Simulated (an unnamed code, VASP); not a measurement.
## One calculation of CsNiSn, two programs

INCAR

```
  ALGO = Normal
  EDIFF = 1E-6
  EDIFFG = -0.04
  ENCUT = 600
  GGA = PE
  IBRION = 2
  ISIF = 3
  ISMEAR = 0
  LASPH = T
  LCHARG = F
  LREAL = F
  LWAVE = F
  NELM = 100
  NSW = 90
  PREC = Accurate
  SIGMA = 0.1
```

KPOINTS

```
k-points
0
Gamma
  6 6 4
```

Contents of POSCAR:

```
CsNiSn
1.0
    3.6424131191      0.0000000000      0.0000000000
    0.0000000000      3.6424131191      0.0000000000
    0.0000000000      0.0000000000      7.2240847816
Cs Ni Sn
1 1 1
Direct
    0.0000000000      0.0000000000      0.0000000000
    0.5000000000      0.5000000000      0.5000000000
    0.0000000000      0.0000000000      0.5000000000
```

Input for the unnamed code:

```yaml
crystal:
  lattice:
    - [3.6424131191, 0.0, 0.0]
    - [0.0, 3.6424131191, 0.0]
    - [0.0, 0.0, 7.2240847816]
  atoms:
    - { symbol: Cs, position: [0.0, 0.0, 0.0] }
    - { symbol: Ni, position: [0.5, 0.5, 0.5] }
    - { symbol: Sn, position: [0.0, 0.0, 0.5] }
basis:
  ecutwfc: 420
kpoints:
  mp_grid: { grid: [6, 6, 4] }
hamiltonian:
  xc: pbe
scf:
  occupations: { method: gaussian, width: 0.1 }
  lower_state_search: "off"
output:
  forces: true
  stress: true
  eigenvalues: true
relax:
  adjacent_minimum: "off"
  f_tol: 0.04
  max_steps: 70
  cell: { stress_tol: 0.4 }
```

Alike in both runs: task relaxation of cell and atoms; functional PBE; k mesh 6 × 6 × 4; occupations gaussian, width 0.1 eV; no spin polarisation.

|  | VASP | unnamed code |
| --- | --- | --- |
| version | VASP 6.6.1 | unnamed code |
| potentials or method | VASP PAW PBE potentials, release 64 (Cs_sv, Ni, Sn_d) | scalar-relativistic, plane waves, PAW |
| plane-wave cutoff (eV) | 600 | 420 |
| valence electrons in the cell | 33 | 41 |

|  | VASP | unnamed code | unnamed code less VASP |
| --- | --- | --- | --- |
| gap on the k mesh at the Fermi level, each at its own relaxed structure (eV) | none | none | - |
| relaxed volume (Å³/atom) | 32.11 | 31.95 | -0.159 |
| relaxed length of the cell vector where the two differ most in proportion (Å) | 7.284 | 7.224 | -0.0602 |

A gap of «none» marks a metal or a gap that the smearing closes. VASP's potentials hold 33 valence electrons a cell and the unnamed code's 41, so a difference there can come from the potentials and not from the codes.

Neither program's run includes spin-orbit coupling.

Cost of the runs:

- unnamed code: 8.5 s of wall time on 1 thread of an Arm Neoverse V2, started by `dft run input.yaml --threads 1 --pin off --max-ram 2560MiB --backend cpu --events-out ev --progress --plain --runs-dir out`.

Each run was timed once on a host shared with other jobs, which can slow it. The unnamed code's time covers its whole relaxation, of 2 steps. The unnamed code was a development build. These times show the scale of the cost.
